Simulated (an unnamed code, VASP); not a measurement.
# Two plane-wave programs on Ga3Bi2P

```xyz
6
Lattice="-2.2021 2.2021 9.4549 2.2021 -2.2021 9.4549 2.2021 2.2021 -9.4549" Properties=species:S:1:pos:R:3 pbc="T T T"
P     0.0000    0.0000    0.0000
Ga    0.0000    2.2021    1.2957
Ga    2.2021    0.0000    4.7274
Ga    0.0000    2.2021    8.1592
Bi    0.0000    0.0000   12.4725
Bi    0.0000    0.0000    6.4373
```

Alike in both runs: task single point; functional PBE; k mesh 8 × 8 × 8; occupations fermi-dirac, width 0.02 eV; no spin polarisation.

|  | VASP | unnamed code |
| --- | --- | --- |
| version | VASP 6.6.1 | unnamed code |
| potentials or method | VASP PAW PBE potentials, release 64 (P, Ga_d, Bi_d) | plane waves, PAW |
| plane-wave cutoff (eV) | 520 | 420 |
| valence electrons in the cell | 74 | 74 |

```tsv
	VASP	unnamed code	unnamed code less VASP
pressure (GPa)	-2.2	-2.2	-0.01
rms of the force components (eV/Å)	0.013	0.013	-0.0001
```

The functional is the same, so the differences come from potentials, cutoffs and numerics.

Spin-orbit coupling is off throughout.

How long it took:

|  | VASP | unnamed code |
| --- | --- | --- |
| wall time | not given | 23 s |
| run on | 1 core | 2 threads |
| processor | Intel Xeon (Emerald Rapids) | Arm Neoverse V1 |
| launch command | `mpirun -np 1 vasp_std > vasp.out` | `dft run input.yaml --threads 2 --pin off --max-ram 3686MiB --backend cpu --events-out ev --progress --plain --runs-dir out` |

Each run was timed once on a host shared with other jobs, which can slow it. A run may also have computed things that aren't shown. The unnamed code was a development build.
